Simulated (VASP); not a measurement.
A run of VASP 6.6.1:

Contents of INCAR:

```
PREC = Accurate
ENCUT = 500
EDIFF = 1E-6
ISMEAR = 0
SIGMA = 0.1
LREAL = False
LASPH = True
NELM = 120
ALGO = Normal
ISIF = 2
LWAVE = False
LCHARG = False
GGA = PE
NBANDS = 33
GGA_COMPAT = False
```

File KPOINTS:

```
regular mesh
0
Gamma
  8 8 8
```

File POSCAR:

```
GeSb2Te4
1.0
   -3.0583953154      3.0583953154      6.0646939453
    3.0583953154     -3.0583953154      6.0646939453
    3.0583953154      3.0583953154     -6.0646939453
Ge Sb Te
1 2 4
Direct
    0.0000000000      0.0000000000      0.0000000000
    0.5000000000      0.5000000000      0.0000000000
    0.2500000000      0.7500000000      0.5000000000
    0.5036690561      0.0036690561      0.5000000000
    0.2460852858      0.2460852858      0.0000000000
    0.9963309439      0.4963309439      0.5000000000
    0.7539147142      0.7539147142      0.0000000000
```

Potentials or basis: VASP PAW PBE potentials, release 64 (Ge_d, Sb, Te).

Launch:

```console
$ cat potpaw_PBE.64/Ge_d/POTCAR potpaw_PBE.64/Sb/POTCAR potpaw_PBE.64/Te/POTCAR > POTCAR
$ mpirun -np 1 vasp_std > vasp.out
```

Hardware: 1 thread of Oxide Virtual Turin-like Processor (shared host).

**Question.** How long does it take, and how much memory?

**Answer.** Wall time 10 min on 1 thread of Oxide Virtual Turin-like Processor, on a shared host, peak memory 0.64 GiB. Counts: scf iterations 13, k points 59.
